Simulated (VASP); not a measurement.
# BaZrO3 (Pm-3m) in VASP: further runs

Runs on BaZrO3. Level: PBE. Tasks: single point.

All numbers are computed with VASP 6.6.1; they aren't measurements. Logs are shortened: lines on timing, memory, paths and dates and some standing lists are left out, and cuts for length are marked.

**1. The cell of the first run**

It takes space group Pm-3m (No. 221, cubic). Conventional cell: a = 4.226 Å, b = 4.226 Å, c = 4.226 Å, α = 90.00°, β = 90.00°, γ = 90.00°. Within 3.9 Å of Ba (site symmetry m-3m) lie 12 O at 2.99 Å and 8 Zr at 3.66 Å. Within 2.8 Å of Zr (site symmetry m-3m) lie 6 O at 2.11 Å. O (site symmetry 4/mmm) has 2 Zr at 2.11 Å within 2.8 Å.

**2. Single point, PBE**

File INCAR:

```
PREC     = Accurate       # precision mode
ENCUT    = 1340           # plane-wave cutoff, eV
EDIFF    = 1E-6           # SCF threshold, eV
ISMEAR   = 0              # smearing method
SIGMA    = 0.01           # smearing width, eV
LREAL    = False          # projectors in reciprocal space
LASPH    = True           # aspherical terms in the spheres
NELM     = 120            # most SCF steps
ALGO     = Normal         # electronic algorithm
ISIF     = 2              # what is computed and relaxed
LWAVE    = False          # write WAVECAR
LCHARG   = False          # write CHGCAR
GGA      = PE             # functional
NBANDS   = 28             # bands
GGA_COMPAT= False
```

File KPOINTS:

```
Automatic mesh
0
Gamma
  6 6 6
```

File POSCAR:

```
BaZrO3
1.0
    4.2259807445      0.0000000000      0.0000000000
    0.0000000000      4.2259807445      0.0000000000
    0.0000000000      0.0000000000      4.2259807445
Ba Zr O
1 1 3
Direct
    0.0000000000      0.0000000000      0.0000000000
    0.5000000000      0.5000000000      0.5000000000
    0.0000000000      0.5000000000      0.5000000000
    0.5000000000      0.0000000000      0.5000000000
    0.5000000000      0.5000000000      0.0000000000
```

Potentials or basis: VASP PAW PBE potentials, release 64 (Ba_sv, Zr_sv, O_h).

Started as:

```sh
cat potpaw_PBE.64/Ba_sv/POTCAR potpaw_PBE.64/Zr_sv/POTCAR potpaw_PBE.64/O_h/POTCAR > POTCAR
mpirun -np 1 vasp_std > vasp.out
```

OUTCAR:

```text
PREC = Accurate
   ENCUT = 1340
   EDIFF = 1E-6
   ISMEAR = 0
   LREAL = False
   LASPH = True
   NELM = 120
   ISIF = 2
   GGA = PE

 ion  position               nearest neighbor table
   1  0.000  0.000  0.000-   3 2.99   4 2.99   5 2.99   3 2.99   4 2.99   3 2.99   5 2.99   3 2.99
                             4 2.99   5 2.99   4 2.99   5 2.99   2 3.66   2 3.66   2 3.66   2 3.66
   2  0.500  0.500  0.500-   3 2.11   4 2.11   5 2.11   5 2.11   4 2.11   3 2.11   1 3.66   1 3.66
                             1 3.66   1 3.66   1 3.66   1 3.66   1 3.66   1 3.66
   3  0.000  0.500  0.500-   2 2.11   2 2.11   1 2.99   1 2.99   1 2.99   1 2.99
   4  0.500  0.000  0.500-   2 2.11   2 2.11   1 2.99   1 2.99   1 2.99   1 2.99
   5  0.500  0.500  0.000-   2 2.11   2 2.11   1 2.99   1 2.99   1 2.99   1 2.99

  LATTYP: Found a simple cubic cell.
 ALAT       =     4.2259807445

  Lattice vectors:

 A1 = (   4.2259807445,   0.0000000000,   0.0000000000)
 A2 = (   0.0000000000,   4.2259807445,   0.0000000000)
 A3 = (   0.0000000000,   0.0000000000,   4.2259807445)

Analysis of symmetry for initial positions (statically):
=====================================================================
 Subroutine PRICEL returns:
 Original cell was already a primitive cell.

 Routine SETGRP: Setting up the symmetry group for a
 simple cubic supercell.

 Subroutine GETGRP returns: Found 48 space group operations
 (whereof 48 operations were pure point group operations)
 out of a pool of 48 trial point group operations.

The static configuration has the point symmetry O_h .

Analysis of symmetry for dynamics (positions and initial velocities):
=====================================================================
 Subroutine PRICEL returns:
 Original cell was already a primitive cell.

 Routine SETGRP: Setting up the symmetry group for a
 simple cubic supercell.

 Subroutine GETGRP returns: Found 48 space group operations
 (whereof 48 operations were pure point group operations)
 out of a pool of 48 trial point group operations.

The dynamic configuration has the point symmetry O_h .

 Subroutine INISYM returns: Found 48 space group operations
 (whereof 48 operations are pure point group operations),
 and found     1 'primitive' translations

----------------------------------------------------------------------------------------

                                     Primitive cell

  volume of cell :      75.4714

  direct lattice vectors                    reciprocal lattice vectors
     4.225980745  0.000000000  0.000000000     0.236631462  0.000000000  0.000000000
     0.000000000  4.225980745  0.000000000     0.000000000  0.236631462  0.000000000
     0.000000000  0.000000000  4.225980745     0.000000000  0.000000000  0.236631462

  length of vectors
     4.225980745  4.225980745  4.225980745     0.236631462  0.236631462  0.236631462

  position of ions in fractional coordinates (direct lattice)
     0.000000000  0.000000000  0.000000000
     0.500000000  0.500000000  0.500000000
     0.000000000  0.500000000  0.500000000
     0.500000000  0.000000000  0.500000000
     0.500000000  0.500000000  0.000000000

  ion indices of the primitive-cell ions
   primitive index   ion index
                 1           1
                 2           2
                 3           3
                 4           4
                 5           5

----------------------------------------------------------------------------------------

 KPOINTS: Automatic mesh

Automatic generation of k-mesh.
 Grid dimensions read from file:
 generate k-points for:    6    6    6

 Generating k-lattice:

  Cartesian coordinates                     Fractional coordinates (reciprocal lattice)
     0.039438577  0.000000000  0.000000000     0.166666667  0.000000000  0.000000000
     0.000000000  0.039438577  0.000000000     0.000000000  0.166666667  0.000000000
     0.000000000  0.000000000  0.039438577     0.000000000  0.000000000  0.166666667

  Length of vectors
     0.039438577  0.039438577  0.039438577

  Shift w.r.t. Gamma in fractional coordinates (k-lattice)
     0.000000000  0.000000000  0.000000000

 Subroutine IBZKPT returns following result:
 ===========================================

 Found     20 irreducible k-points:

 Following reciprocal coordinates:
            Coordinates               Weight
  0.000000  0.000000  0.000000      1.000000
  0.166667  0.000000  0.000000      6.000000
  0.333333  0.000000  0.000000      6.000000
  0.500000  0.000000  0.000000      3.000000
  0.166667  0.166667  0.000000     12.000000
  0.333333  0.166667  0.000000     24.000000
[... 12 lines left out ...]
  0.500000  0.500000  0.333333      6.000000
  0.500000  0.500000  0.500000      1.000000
   k-points           NKPTS =     20   k-points in BZ     NKDIM =     20   number of bands    NBANDS=     28
   number of dos      NEDOS =    301   number of ions     NIONS =      5
   total plane-waves  NPLWV = 125000
   dimension x,y,z NGX =    50 NGY =   50 NGZ =   50
   dimension x,y,z NGXF=   100 NGYF=  100 NGZF=  100
   ions per type =               1   1   3
   NGX,Y,Z   is equivalent  to a cutoff of  19.67, 19.67, 19.67 a.u.
   NGXF,Y,Z  is equivalent  to a cutoff of  39.34, 39.34, 39.34 a.u.
 SYSTEM =  unknown system
   PREC   = accura    normal or accurate (medium, high low for compatibility)
   ISTART =      0    job   : 0-new  1-cont  2-samecut
   ICHARG =      2    charge: 1-file 2-atom 10-const
   ISPIN  =      1    spin polarized calculation?
   LNONCOLLINEAR =      F non collinear calculations
   LSORBIT =      F    spin-orbit coupling
   LASPH  =      T    aspherical Exc in radial PAW
   ENCUT  = 1340.0 eV  98.49 Ry    9.92 a.u.  12.61 12.61 12.61*2*pi/ulx,y,z
   NELM   =    120;   NELMIN=  2; NELMDL= -5     # of ELM steps
   EDIFF  = 0.1E-05   stopping-criterion for ELM
   LREAL  =      F    real-space projection
   EDIFFG = 0.1E-04   stopping-criterion for IOM
   NSW    =      0    number of steps for IOM
   IBRION =     -1    ionic relax: 0-MD 1-quasi-New 2-CG
   NFREE  =      0    steps in history (QN), initial steepest desc. (CG)
   ISIF   =      2    stress and relaxation
   ISYM   =      2    0-nonsym 1-usesym 2-fastsym
   POTIM  = 0.5000    time-step for ionic-motion
   TEBEG  =    0.0;   TEEND  =   0.0 temperature during run
   PSTRESS=    0.0 pullay stress
   NELECT =      40.0000    total number of electrons
   NUPDOWN=      -1.0000    fix difference up-down
   EMIN   =  10.00;   EMAX   =-10.00  energy-range for DOS
   EFERMI =   0.00;   METHOD = LEGACY
   ISMEAR =     0;   SIGMA  =   0.01  broadening in eV -4-tet -1-fermi 0-gaus
   EFERMI_NEDOS =   21; number of points for ismear=-14 and -15
   IALGO  =     38    algorithm
   IMIX   =      4    mixing-type and parameters
     AMIX     =   0.40;   BMIX     =  1.00
     AMIX_MAG =   1.60;   BMIX_MAG =  1.00
  volume/ion in A,a.u.               =      15.09       101.86
  Fermi-wavevector in a.u.,A,eV,Ry     =   1.324852  2.503607 23.881387  1.755232
  Thomas-Fermi vector in A             =   2.454356
   LORBIT       =      0    0 simple, 1 ext, 2 COOP (PROOUT), +10 PAW based schemes
   GGA     = PE    functional components
   LHFCALC =     F    Hartree Fock is set to
   AEXX    =    0.0000 exact exchange contribution
   IVDW    =     0    specifies the selected vdW correction
   LEPSILON=     F    determine dielectric tensor
   LRPA    =     F    only Hartree local field effects (RPA)
 non-spin polarized calculation
 Gauss-broadening in eV      SIGMA  =   0.01
  energy-cutoff  :     1340.00
  volume of cell :       75.47
 maximum number of plane-waves:      8480
   NGX = 25   NGY = 25   NGZ = 25

 number of electron      39.9999998 magnetization

 Free energy of the ion-electron system (eV)
  ---------------------------------------------------
  ext. energy  EPLUGINS =         0.00000000
  ---------------------------------------------------
  free energy    TOTEN  =       -41.74743527 eV

  energy without entropy =      -41.74743527  energy(sigma->0) =      -41.74743527

 E-fermi :   3.9633     XC(G=0): -10.6499

 val. band max:        3.9161856146   @ k =   0.5000   0.5000   0.5000
 cond. band min:       7.0559307176   @ k =   0.0000   0.0000   0.0000
 fundamental gap:      3.1397451029
 Fermi energy:         3.9633338634

 k-point     1 :       0.0000    0.0000    0.0000
  band No.  band energies     occupation
      1     -43.2535      2.00000
      2     -21.4713      2.00000
      3     -21.3819      2.00000
      4     -21.3819      2.00000
      5     -21.3819      2.00000
      6     -12.4073      2.00000
[... 20 lines left out ...]
     27      11.1095      0.00000
     28      11.1095      0.00000

 k-point     2 :       0.1667    0.0000    0.0000
  band No.  band energies     occupation
      1     -43.2528      2.00000
      2     -21.5545      2.00000
      3     -21.3804      2.00000
      4     -21.3804      2.00000
      5     -21.3417      2.00000
      6     -12.4073      2.00000
[... 20 lines left out ...]
     27      11.1100      0.00000
     28      11.9501      0.00000

 k-point     3 :       0.3333    0.0000    0.0000
  band No.  band energies     occupation
      1     -43.2514      2.00000
      2     -21.6779      2.00000
      3     -21.3774      2.00000
      4     -21.3774      2.00000
      5     -21.3002      2.00000
      6     -12.4967      2.00000
[... 20 lines left out ...]
     27      11.4095      0.00000
     28      11.5122      0.00000

 k-point     4 :       0.5000    0.0000    0.0000
  band No.  band energies     occupation
      1     -43.2506      2.00000
      2     -21.7333      2.00000
      3     -21.3759      2.00000
      4     -21.3759      2.00000
      5     -21.2839      2.00000
      6     -12.5497      2.00000
[... 20 lines left out ...]
     27      11.1306      0.00000
     28      12.2777      0.00000

 k-point     5 :       0.1667    0.1667    0.0000
  band No.  band energies     occupation
      1     -43.2521      2.00000
      2     -21.5715      2.00000
      3     -21.4374      2.00000
      4     -21.3789      2.00000
      5     -21.3113      2.00000
      6     -12.3574      2.00000
[... 20 lines left out ...]
     27      11.5394      0.00000
     28      11.8969      0.00000

 k-point     6 :       0.3333    0.1667    0.0000
  band No.  band energies     occupation
      1     -43.2507      2.00000
      2     -21.6561      2.00000
      3     -21.4454      2.00000
      4     -21.3760      2.00000
      5     -21.3015      2.00000
      6     -12.3900      2.00000
[... 339 lines left out ...]
      5     -21.3486      2.00000
      6     -11.6716      2.00000
[... 20 lines left out ...]
     27      12.0715      0.00000
     28      12.0715      0.00000

 k-point    18 :       0.5000    0.3333    0.3333
  band No.  band energies     occupation
      1     -43.2464      2.00000
      2     -21.6038      2.00000
      3     -21.5386      2.00000
      4     -21.5370      2.00000
      5     -21.3611      2.00000
      6     -11.6145      2.00000
[... 20 lines left out ...]
     27      12.0308      0.00000
     28      12.7017      0.00000

 k-point    19 :       0.5000    0.5000    0.3333
  band No.  band energies     occupation
      1     -43.2457      2.00000
      2     -21.5905      2.00000
      3     -21.5905      2.00000
      4     -21.5359      2.00000
      5     -21.3649      2.00000
      6     -11.5236      2.00000
[... 20 lines left out ...]
     27      12.2856      0.00000
     28      13.0175      0.00000

 k-point    20 :       0.5000    0.5000    0.5000
  band No.  band energies     occupation
      1     -43.2450      2.00000
      2     -21.5884      2.00000
      3     -21.5884      2.00000
      4     -21.5884      2.00000
      5     -21.3568      2.00000
      6     -11.2643      2.00000
[... 20 lines left out ...]
     27      12.9015      0.00000
     28      12.9015      0.00000

------------------------ aborting loop because EDIFF is reached ----------------------------------------

  FORCE on cell =-STRESS in cart. coord.  units (eV):
  Direction    XX          YY          ZZ          XY          YZ          ZX
  --------------------------------------------------------------------------------------
  -------------------------------------------------------------------------------------
  Total        0.4608472      0.4608472      0.4608472     -0.0000000      0.0000000     -0.0000000
  in kB        9.7832918      9.7832918      9.7832918     -0.0000000      0.0000000     -0.0000000
  external PRESSURE =       9.7832918 kB  Pullay stress =       0.0000000 kB

 VOLUME and BASIS-vectors are now :
 -----------------------------------------------------------------------------
  energy-cutoff  :     1340.00
  volume of cell :       75.47
      direct lattice vectors                 reciprocal lattice vectors
     4.225980745  0.000000000  0.000000000     0.236631462  0.000000000  0.000000000
     0.000000000  4.225980745  0.000000000     0.000000000  0.236631462  0.000000000
     0.000000000  0.000000000  4.225980745     0.000000000  0.000000000  0.236631462

 POSITION                                       TOTAL-FORCE (eV/Angst)
 -----------------------------------------------------------------------------------
      0.00000      0.00000      0.00000         0.000000      0.000000      0.000000
      2.11299      2.11299      2.11299         0.000000      0.000000      0.000000
      0.00000      2.11299      2.11299         0.000000      0.000000      0.000000
      2.11299      0.00000      2.11299         0.000000      0.000000      0.000000
      2.11299      2.11299      0.00000         0.000000      0.000000      0.000000
 -----------------------------------------------------------------------------------
    total drift:                                0.000000     -0.000000      0.000000

  FREE ENERGIE OF THE ION-ELECTRON SYSTEM (eV)
  ---------------------------------------------------
  free  energy   TOTEN  =       -41.7474352746 eV

  energy  without entropy=      -41.7474352746  energy(sigma->0) =      -41.74743527
```

Wall time 2.3 min (1 thread of Intel Xeon 6975P-C (Granite Rapids), shared host); peak memory 0.46 GiB.

Results:

| Property | Result |
| --- | --- |
| Free energy | -41.7474 eV |
| Pressure | 1.0 GPa |
| Band gap on the k mesh | 3.14 eV (least direct gap 3.39 eV) |

Caveat: spin-orbit coupling is left out, which moves the levels of the heavy elements. A k mesh can miss the band edges.

(Part 1 of 2 ends here.)
